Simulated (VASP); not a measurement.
# Ag (Fm-3m) in VASP: single point with LDA

Aim: the single point of Ag with LDA.

All numbers are computed with VASP 6.6.1; they aren't measurements. Logs are shortened: lines on timing, memory, paths and dates and some standing lists are left out, and cuts for length are marked.

**1. The cell of the first run**

Symmetry: Fm-3m, No. 225, cubic system. The conventional cell has a = 4.086 Å, b = 4.086 Å, c = 4.086 Å, α = 90.00°, β = 90.00°, γ = 90.00°. Within 3.8 Å of Ag (site symmetry m-3m) lie 12 Ag at 2.89 Å.

**2. Single point, LDA**

INCAR

```
SYSTEM = Ag
ALGO = Normal
EDIFF = 1E-6
ENCUT = 500
GGA_COMPAT = .False.
ISIF = 2
ISMEAR = 0
LASPH = .True.
LCHARG = .False.
LREAL = .False.
LWAVE = .False.
NBANDS = 12
NELM = 120
PREC = Accurate
SIGMA = 0.15
```

KPOINTS

```
k-points
0
Gamma
  22 22 22
  0 0 0
```

POSCAR

```
Ag
1.0
    0.0000000000      2.0431000000      2.0431000000
    2.0431000000      0.0000000000      2.0431000000
    2.0431000000      2.0431000000      0.0000000000
Ag
1
Direct
    0.0000000000      0.0000000000      0.0000000000
```

Potentials or basis: VASP PAW LDA potentials, release 64 (Ag).

Run with:

```
cat potpaw_LDA.64/Ag/POTCAR > POTCAR
mpirun -np 1 vasp_std > vasp.out
```

OUTCAR:

```text
SYSTEM = Ag
   EDIFF = 1E-6
   ENCUT = 500
   ISIF = 2
   ISMEAR = 0
   LASPH = .True.
   LREAL = .False.
   NELM = 120
   PREC = Accurate

 ion  position               nearest neighbor table
   1  0.000  0.000  0.000-

  LATTYP: Found a face centered cubic cell.
 ALAT       =     4.0862000000

  Lattice vectors:

 A1 = (   0.0000000000,   2.0431000000,   2.0431000000)
 A2 = (   2.0431000000,   0.0000000000,   2.0431000000)
 A3 = (   2.0431000000,   2.0431000000,   0.0000000000)

Analysis of symmetry for initial positions (statically):
=====================================================================
 Subroutine PRICEL returns:
 Original cell was already a primitive cell.

 Routine SETGRP: Setting up the symmetry group for a
 face centered cubic supercell.

 Subroutine GETGRP returns: Found 48 space group operations
 (whereof 48 operations were pure point group operations)
 out of a pool of 48 trial point group operations.

The static configuration has the point symmetry O_h .

Analysis of symmetry for dynamics (positions and initial velocities):
=====================================================================
 Subroutine PRICEL returns:
 Original cell was already a primitive cell.

 Routine SETGRP: Setting up the symmetry group for a
 face centered cubic supercell.

 Subroutine GETGRP returns: Found 48 space group operations
 (whereof 48 operations were pure point group operations)
 out of a pool of 48 trial point group operations.

The dynamic configuration has the point symmetry O_h .

 Subroutine INISYM returns: Found 48 space group operations
 (whereof 48 operations are pure point group operations),
 and found     1 'primitive' translations

----------------------------------------------------------------------------------------

                                     Primitive cell

  volume of cell :      17.0569

  direct lattice vectors                    reciprocal lattice vectors
     0.000000000  2.043100000  2.043100000    -0.244726151  0.244726151  0.244726151
     2.043100000  0.000000000  2.043100000     0.244726151 -0.244726151  0.244726151
     2.043100000  2.043100000  0.000000000     0.244726151  0.244726151 -0.244726151

  length of vectors
     2.889379729  2.889379729  2.889379729     0.423878128  0.423878128  0.423878128

  position of ions in fractional coordinates (direct lattice)
     0.000000000  0.000000000  0.000000000

  ion indices of the primitive-cell ions
   primitive index   ion index
                 1           1

----------------------------------------------------------------------------------------

 KPOINTS: k-points

Automatic generation of k-mesh.
 Grid dimensions read from file:
 generate k-points for:   22   22   22

 Generating k-lattice:

  Cartesian coordinates                     Fractional coordinates (reciprocal lattice)
    -0.011123916  0.011123916  0.011123916     0.045454545  0.000000000  0.000000000
     0.011123916 -0.011123916  0.011123916     0.000000000  0.045454545  0.000000000
     0.011123916  0.011123916 -0.011123916     0.000000000  0.000000000  0.045454545

  Length of vectors
     0.019267188  0.019267188  0.019267188

  Shift w.r.t. Gamma in fractional coordinates (k-lattice)
     0.000000000  0.000000000  0.000000000

 Subroutine IBZKPT returns following result:
 ===========================================

 Found    328 irreducible k-points:

 Following reciprocal coordinates:
            Coordinates               Weight
  0.000000  0.000000  0.000000      1.000000
  0.045455  0.000000  0.000000      8.000000
  0.090909  0.000000  0.000000      8.000000
  0.136364  0.000000  0.000000      8.000000
  0.181818  0.000000  0.000000      8.000000
  0.227273  0.000000  0.000000      8.000000
[... 16 lines left out ...]
  0.500000  0.045455  0.000000     24.000000
 -0.454545  0.045455  0.000000     24.000000
 [... further k-points ...]
   k-points           NKPTS =    328   k-points in BZ     NKDIM =    328   number of bands    NBANDS=     12
   number of dos      NEDOS =    301   number of ions     NIONS =      1
   total plane-waves  NPLWV =  13824
   dimension x,y,z NGX =    24 NGY =   24 NGZ =   24
   dimension x,y,z NGXF=    48 NGYF=   48 NGZF=   48
   ions per type =               1
   NGX,Y,Z   is equivalent  to a cutoff of  13.81, 13.81, 13.81 a.u.
   NGXF,Y,Z  is equivalent  to a cutoff of  27.62, 27.62, 27.62 a.u.
 SYSTEM =  Ag
   PREC   = accura    normal or accurate (medium, high low for compatibility)
   ISTART =      0    job   : 0-new  1-cont  2-samecut
   ICHARG =      2    charge: 1-file 2-atom 10-const
   ISPIN  =      1    spin polarized calculation?
   LNONCOLLINEAR =      F non collinear calculations
   LSORBIT =      F    spin-orbit coupling
   LASPH  =      T    aspherical Exc in radial PAW
   ENCUT  =  500.0 eV  36.75 Ry    6.06 a.u.   5.27  5.27  5.27*2*pi/ulx,y,z
   NELM   =    120;   NELMIN=  2; NELMDL= -5     # of ELM steps
   EDIFF  = 0.1E-05   stopping-criterion for ELM
   LREAL  =      F    real-space projection
   EDIFFG = 0.1E-04   stopping-criterion for IOM
   NSW    =      0    number of steps for IOM
   IBRION =     -1    ionic relax: 0-MD 1-quasi-New 2-CG
   NFREE  =      0    steps in history (QN), initial steepest desc. (CG)
   ISIF   =      2    stress and relaxation
   ISYM   =      2    0-nonsym 1-usesym 2-fastsym
   POTIM  = 0.5000    time-step for ionic-motion
   TEBEG  =    0.0;   TEEND  =   0.0 temperature during run
   PSTRESS=    0.0 pullay stress
   NELECT =      11.0000    total number of electrons
   NUPDOWN=      -1.0000    fix difference up-down
   EMIN   =  10.00;   EMAX   =-10.00  energy-range for DOS
   EFERMI =   0.00;   METHOD = LEGACY
   ISMEAR =     0;   SIGMA  =   0.15  broadening in eV -4-tet -1-fermi 0-gaus
   EFERMI_NEDOS =   21; number of points for ismear=-14 and -15
   IALGO  =     38    algorithm
   IMIX   =      4    mixing-type and parameters
     AMIX     =   0.40;   BMIX     =  1.00
     AMIX_MAG =   1.60;   BMIX_MAG =  1.00
  volume/ion in A,a.u.               =      17.06       115.11
  Fermi-wavevector in a.u.,A,eV,Ry     =   1.414402  2.672832 27.218893  2.000532
  Thomas-Fermi vector in A             =   2.535948
   LORBIT       =      0    0 simple, 1 ext, 2 COOP (PROOUT), +10 PAW based schemes
   GGA     = CA    functional components
   LHFCALC =     F    Hartree Fock is set to
   AEXX    =    0.0000 exact exchange contribution
   IVDW    =     0    specifies the selected vdW correction
   LEPSILON=     F    determine dielectric tensor
   LRPA    =     F    only Hartree local field effects (RPA)
 non-spin polarized calculation
 Gauss-broadening in eV      SIGMA  =   0.15
  energy-cutoff  :      500.00
  volume of cell :       17.06
 maximum number of plane-waves:       446
 NGX is ok and might be reduce to    24

 number of electron      10.9999999 magnetization

 Free energy of the ion-electron system (eV)
  ---------------------------------------------------
  ext. energy  EPLUGINS =         0.00000000
  ---------------------------------------------------
  free energy    TOTEN  =        -3.76120286 eV

  energy without entropy =       -3.75887620  energy(sigma->0) =       -3.76003953

 E-fermi :   8.1557     XC(G=0): -12.5811

 val. band max:        8.0519661270   @ k =   0.4545   0.2727   0.0000
 cond. band min:       8.1603672605   @ k =   0.5000   0.2727   0.0909
 fundamental gap:      0.1084011335
 Fermi energy:         8.1557253437

 k-point     1 :       0.0000    0.0000    0.0000
  band No.  band energies     occupation
      1       0.3163      2.00000
      2       3.3701      2.00000
      3       3.3701      2.00000
      4       3.3701      2.00000
      5       4.4239      2.00000
      6       4.4239      2.00000
      7      24.1620      0.00000
      8      27.6611      0.00000
      9      27.6611      0.00000
     10      27.6611      0.00000
     11      32.6795      0.00000
     12      33.6545      0.00000

 k-point     2 :       0.0455    0.0000    0.0000
  band No.  band energies     occupation
      1       0.3812      2.00000
      2       3.3545      2.00000
      3       3.3886      2.00000
      4       3.3886      2.00000
      5       4.4166      2.00000
      6       4.4166      2.00000
      7      24.1814      0.00000
      8      27.0806      0.00000
      9      27.6891      0.00000
     10      27.6891      0.00000
     11      32.7967      0.00000
     12      33.5731      0.00000

 k-point     3 :       0.0909    0.0000    0.0000
  band No.  band energies     occupation
      1       0.5717      2.00000
      2       3.3142      2.00000
      3       3.4393      2.00000
      4       3.4393      2.00000
      5       4.3995      2.00000
      6       4.3995      2.00000
      7      24.1262      0.00000
      8      25.9055      0.00000
      9      27.7624      0.00000
     10      27.7624      0.00000
     11      32.1530      0.00000
     12      33.3011      0.00000
[... 286 lines left out ...]
 k-point    23 :       0.5000    0.0455    0.0000
  band No.  band energies     occupation
      1       1.7870      2.00000
      2       3.3283      2.00000
      3       3.3839      2.00000
      4       5.0773      2.00000
      5       5.2304      2.00000
      6       7.8466      1.99644
      7      11.7824      0.00000
      8      23.3881      0.00000
      9      25.5134      0.00000
     10      25.6005      0.00000
     11      31.2212      0.00000
     12      31.2742      0.00000

 k-point    24 :      -0.4545    0.0455    0.0000
  band No.  band energies     occupation
      1       1.7917      2.00000
      2       3.3362      2.00000
      3       3.3837      2.00000
      4       5.0935      2.00000
      5       5.1868      2.00000
      6       7.6959      1.99999
      7      11.9737      0.00000
      8      23.3933      0.00000
      9      25.3561      0.00000
     10      25.8582      0.00000
     11      31.1283      0.00000
     12      31.3121      0.00000

 [... further k-points ...]

------------------------ aborting loop because EDIFF is reached ----------------------------------------

  FORCE on cell =-STRESS in cart. coord.  units (eV):
  Direction    XX          YY          ZZ          XY          YZ          ZX
  --------------------------------------------------------------------------------------
  -------------------------------------------------------------------------------------
  Total       -0.7602430     -0.7602430     -0.7602430     -0.0000000     -0.0000000     -0.0000000
  in kB      -71.4108390    -71.4108390    -71.4108390     -0.0000000     -0.0000000     -0.0000000
  external PRESSURE =     -71.4108390 kB  Pullay stress =       0.0000000 kB

 VOLUME and BASIS-vectors are now :
 -----------------------------------------------------------------------------
  energy-cutoff  :      500.00
  volume of cell :       17.06
      direct lattice vectors                 reciprocal lattice vectors
     0.000000000  2.043100000  2.043100000    -0.244726151  0.244726151  0.244726151
     2.043100000  0.000000000  2.043100000     0.244726151 -0.244726151  0.244726151
     2.043100000  2.043100000  0.000000000     0.244726151  0.244726151 -0.244726151

 POSITION                                       TOTAL-FORCE (eV/Angst)
 -----------------------------------------------------------------------------------
      0.00000      0.00000      0.00000         0.000000      0.000000      0.000000
 -----------------------------------------------------------------------------------
    total drift:                               -0.000000      0.000000     -0.000000

  FREE ENERGIE OF THE ION-ELECTRON SYSTEM (eV)
  ---------------------------------------------------
  free  energy   TOTEN  =        -3.7612028583 eV

  energy  without entropy=       -3.7588762019  energy(sigma->0) =       -3.76003953
```

Run time: 40 s. Hardware: 1 thread of Intel Xeon (Emerald Rapids), shared host; peak memory 0.18 GiB.

What came out:

```
Free energy            : -3.7612 eV
Pressure               : -7.1 GPa
Band gap on the k mesh : zero (an odd number of electrons rules out a gap without spin polarisation)
```

Levels at points of the mesh, in eV from the Fermi level:
```csv
k point,band 2,band 3,band 4,band 5,band 6,band 7,band 8,band 9,band 10,band 11
"(0.00, 0.00, 0.00)",-4.79,-4.79,-4.79,-3.73,-3.73,16.01,19.51,19.51,19.51,24.52
"(0.50, 0.00, 0.00)",-4.80,-4.80,-2.93,-2.93,-0.45,3.55,15.26,17.70,17.70,22.85
"(0.50, 0.50, 0.00)",-6.30,-2.96,-2.72,-2.72,1.53,6.69,10.54,10.54,17.22,17.25
```

Caveat: the cell stands under tension.

The gap in the log of VASP goes by the Fermi energy; the results here count the filled bands.